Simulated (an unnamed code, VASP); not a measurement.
CdSe in VASP and in the unnamed code

```
Cd Se
1.0
     3.93854    0.00000    0.00000
    -1.96927    3.41088    0.00000
     0.00000    0.00000    8.35607
Cd Se
2 2
Direct
  0.66667 0.33333 0.00000
  0.33333 0.66667 0.50000
  0.66667 0.33333 0.37500
  0.33333 0.66667 0.87500
```

Alike in both runs: task single point; functional PBE; k mesh 12 × 12 × 4; occupations gaussian, width 0.05 eV; no spin polarisation.

```csv
,VASP,unnamed code
version,VASP 6.6.1,unnamed code
potentials or method,"VASP PAW PBE potentials, release 64 (Cd, Se)","scalar-relativistic, plane waves, PAW"
plane-wave cutoff (eV),520,420
valence electrons in the cell,36,72
```

The unnamed code gave:

| Item | Value |
| --- | --- |
| gap on the k mesh at the Fermi level (eV) | 0.08 |
| least direct gap on the mesh (eV) | 0.08 |
| pressure (GPa) | 7.9 |
| traceless stress, the component that is largest in VASP (GPa) | -11.13 |
| rms of the force components (eV/Å) | 0.596 |

**Question.** Estimate VASP's values.

**Answer.** gap on the k mesh at the Fermi level (eV): 0.07; least direct gap on the mesh (eV): 0.07; pressure (GPa): 8.3; traceless stress, the component that is largest in VASP (GPa): -11.37; rms of the force components (eV/Å): 0.629.

Atom by atom the forces differ by 0.033 eV/Å (rms over components). With one functional, cell and mesh, what is left measures potentials, basis and numerics. VASP's potentials hold 36 valence electrons a cell and the unnamed code's 72, so a difference there can come from the potentials and not from the codes.

Run times:

- unnamed code: 21 s of wall time on 1 thread of an Arm Neoverse V1, started by `dft run input.yaml --threads 1 --pin off --max-ram 2560MiB --backend cpu --events-out ev --progress --plain --runs-dir out`.

Each run was timed once on a host shared with other jobs, which can slow it. A time includes anything else that the run computed. The unnamed code was a development build.
